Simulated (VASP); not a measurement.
AlP:

```
P Al
1.0
     0.00000    2.68866    2.68866
     2.68866    0.00000    2.68866
     2.68866    2.68866    0.00000
P Al
1 1
Direct
  0.75000 0.75000 0.75000
  0.00000 0.00000 0.00000
```

Base run:

| Quantity | Value |
| --- | --- |
| Program | VASP 6.6.1 |
| Functional | PBE |
| Potentials or basis | VASP PAW PBE potentials, release 64 (P, Al) |
| Cutoff | 500 eV |
| k mesh | 8 × 8 × 8 |
| Occupations | fermi-dirac, width 0.05 eV |
| Spin | no spin polarisation |

Its results: band gap on the k mesh 1.48 eV, indirect (least direct gap 3.68 eV); pressure 6.8 GPa.

The run is repeated on the same cell with these changes: functional from PBE to LDA; potentials or basis from VASP PAW PBE potentials, release 64 (P, Al) to VASP PAW LDA potentials, release 64 (P, Al). What comes out?

Band gap on the k mesh 1.35 eV, indirect (least direct gap 3.51 eV); pressure 3.1 GPa.

A k mesh can miss the band edges.

Wall times with 2 atoms in the input: LDA single point, 8 s; PBE single point, 8.9 s. They ran on one MPI rank of Intel Xeon Platinum 8375C (Ice Lake). The times give a sense of scale, and aren't a controlled comparison. The hosts were shared with other jobs, which can slow a run.
